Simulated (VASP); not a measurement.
Crystal: HClF2.

```
H Cl F
1.0
     3.62859    0.00000    0.00000
    -1.81430    3.14245    0.00000
     0.00000    0.00000    6.21430
H Cl F
1 1 2
Direct
  0.00000 0.00000 0.50000
  0.00000 0.00000 0.00000
  0.00000 0.00000 0.27624
  0.00000 0.00000 0.72376
```

The cell was generated, and may not be a known phase.

* Program: VASP 6.6.1
* Task: relaxation of cell and atoms
* Functional: PBE
* Dispersion: D3(BJ)
* Potentials or basis: VASP PAW PBE potentials, release 64 (H, Cl, F)
* Cutoff: 600 eV
* k mesh: 6 × 6 × 4
* Occupations: gaussian, width 0.1 eV
* Spin: no spin polarisation

At the start: pressure 3.1 GPa; volume 17.71 Å³/atom.

Q: How do energy, volume and symmetry change on relaxing?

A: Over 10 steps the energy falls by 369.6 meV/atom and the volume is 17.35 Å³/atom (-2.0 %); space group P6/mmm (No. 191, to 0.1 Å) before and after.

The path:
```
step  energy change (eV)  largest force (eV/Å)  pressure (GPa)  volume (Å³)
   1              0.0000                6.1569            3.08        70.86
   2             -1.0709                1.1134           -4.74        74.36
   3             -1.2192                0.5873           -5.64        73.33
   4             -1.1606                3.8122            5.47        67.59
   5             -1.4373                0.8567           -1.36        70.38
   6             -1.4742                0.3761            0.36        69.24
   7             -1.4779                0.0758           -0.15        69.50
   8             -1.4778                0.0969           -0.08        69.48
   9             -1.4782                0.0323            0.34        69.38
  10             -1.4784                0.0166            0.18        69.42
```

Final structure:
```yaml
crystal:
  lattice:
    - [3.64177, 0.00000, 0.00000]
    - [-1.82088, 3.15387, 0.00000]
    - [0.00000, 0.00000, 6.04376]
  atoms:
    - { symbol: H, position: [0.00000, 0.00000, 0.50000] }
    - { symbol: Cl, position: [0.00000, 0.00000, 0.00000] }
    - { symbol: F, position: [0.00000, 0.00000, 0.31236] }
    - { symbol: F, position: [0.00000, 0.00000, 0.68764] }
```

The PBE+D3(BJ) cell relaxation behind this (4 atoms in its input) took 1.7 min of wall time on one MPI rank of Intel Xeon 6975P-C (Granite Rapids). Launch command: `mpirun -np 1 vasp_std > vasp.out`. The host was shared with other jobs.
